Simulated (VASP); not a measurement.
A run of VASP 6.6.1 is set up as follows.

The input INCAR:

```
SYSTEM = Zn
  ALGO = Normal
  EDIFF = 1E-6
  ENCUT = 520
  GGA = PE
  ISIF = 2
  ISMEAR = -1
  LASPH = .TRUE.
  LCHARG = .FALSE.
  LREAL = .FALSE.
  LWAVE = .FALSE.
  NBANDS = 12
  NELM = 60
  PREC = Accurate
  SIGMA = 0.05
```

The input KPOINTS:

```
k-points
0
G
  15 15 15
  0 0 0
```

File POSCAR:

```
Zn
1.0
    0.0000000000      1.9798742040      1.9798742040
    1.9798742040      0.0000000000      1.9798742040
    1.9798742040      1.9798742040      0.0000000000
Zn
1
Direct
    0.0000000000      0.0000000000      0.0000000000
```

Potentials or basis: VASP PAW PBE potentials, release 64 (Zn).

The run is started by

```bash
$ cat potpaw_PBE.64/Zn/POTCAR > POTCAR
$ mpirun -np 1 vasp_std > vasp.out
```

Estimate the band gap on the k mesh.

zero (band 6 reaches 4.70 eV, above the bottom of band 7 at 1.66 eV).

What does it give for the pressure?

-1.3 GPa.

Cost: the PBE single point behind this needed 10 s on one MPI rank of Intel Xeon 6975P-C. The host was shared, so the time is rough.
